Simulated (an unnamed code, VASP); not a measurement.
# One calculation of Tl, two programs

```
Tl
1.0
     5.70378    0.00000    0.00000
    -2.85189    4.93962    0.00000
     0.00000    0.00000    3.38803
Tl
3
Cartesian
  0.0000 0.0000 0.0000
  0.0000 3.2931 1.6940
  2.8519 1.6465 1.6940
```

Alike in both runs: functional PBE; k mesh 9 × 9 × 14; occupations gaussian, width 0.1 eV; no spin polarisation.

The unnamed code relaxed the structure, and its values are those at the end. VASP's run is a single point on that final structure, the one shown.

```csv
,VASP,unnamed code
version,VASP 6.6.1,unnamed code
potentials or method,"VASP PAW PBE potentials, release 64 (Tl_d)","scalar-relativistic, plane waves, PAW"
plane-wave cutoff (eV),520,420
valence electrons in the cell,39,39
```

The unnamed code gave:

* gap on the k mesh at the Fermi level (eV): none
* pressure (GPa): 0.0

Problem. What did VASP give for the same quantities?

Solution. gap on the k mesh at the Fermi level (eV): none; pressure (GPa): -0.1.

A gap of «none» marks a metal or a gap that the smearing closes. With one functional, cell and mesh, what is left measures potentials, basis and numerics.

Neither program's run includes spin-orbit coupling.
